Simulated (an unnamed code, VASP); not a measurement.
**Two plane-wave programs on Cs**

File INCAR:

```
SYSTEM = Cs
ALGO     = Normal         ! electronic algorithm
EDIFF    = 1E-6           ! SCF threshold, eV
ENCUT    = 520            ! plane-wave cutoff, eV
GGA      = PE             ! functional
ISIF     = 2              ! what is computed and relaxed
ISMEAR   = -1             ! smearing method
LASPH    = .TRUE.         ! aspherical terms in the spheres
LCHARG   = .FALSE.        ! write CHGCAR
LREAL    = .FALSE.        ! projectors in reciprocal space
LWAVE    = .FALSE.        ! write WAVECAR
NBANDS   = 16             ! bands
NELM     = 60             ! most SCF steps
PREC     = Accurate       ! precision mode
SIGMA    = 0.1            ! smearing width, eV
```

File KPOINTS:

```
k-points
0
G
  8 8 4
  0 0 0
```

Contents of POSCAR:

```
Cs
1.0
    5.6918959072      0.0000000000      0.0000000000
   -2.8459479536      4.9293264513      0.0000000000
    0.0000000000      0.0000000000      9.3277921072
Cs
2
Direct
    0.3333333333      0.6666666667      0.2500000000
    0.6666666667      0.3333333333      0.7500000000
```

Input for the unnamed code:

```yaml
crystal:
  lattice:
    - [5.6918959072, 0.0, 0.0]
    - [-2.8459479536, 4.9293264513, 0.0]
    - [0.0, 0.0, 9.3277921072]
  atoms:
    - { symbol: Cs, position: [0.3333333333, 0.6666666667, 0.25] }
    - { symbol: Cs, position: [0.6666666667, 0.3333333333, 0.75] }
hamiltonian:
  xc: pbe
  pseudopotentials:
    kind: paw
    paw:
      Cs: "pseudopotentials/Cs.paw"
basis:
  ecutwfc: 420
  fft_grid_basis: typed
kpoints:
  mp_grid: { grid: [8, 8, 4], shift: [0, 0, 0] }
magnetization:
  spin_polarized: false
scf:
  occupations: { method: fermi_dirac, width: 0.1 }
  lower_state_search: "off"
output:
  stress: true
```

Alike in both runs: task single point; functional PBE; k mesh 8 × 8 × 4; occupations fermi-dirac, width 0.1 eV; no spin polarisation.

|  | VASP | unnamed code |
| --- | --- | --- |
| version | VASP 6.6.1 | unnamed code |
| potentials or method | VASP PAW PBE potentials, release 64 (Cs_sv) | plane waves (420 eV) with PAW, scalar-relativistic |
| plane-wave cutoff (eV) | 520 | 420 |
| valence electrons in the cell | 18 | 18 |

```csv
,VASP,unnamed code,unnamed code less VASP
pressure (GPa),-0.2,-0.2,+0.01
```

Neither program's run includes spin-orbit coupling.
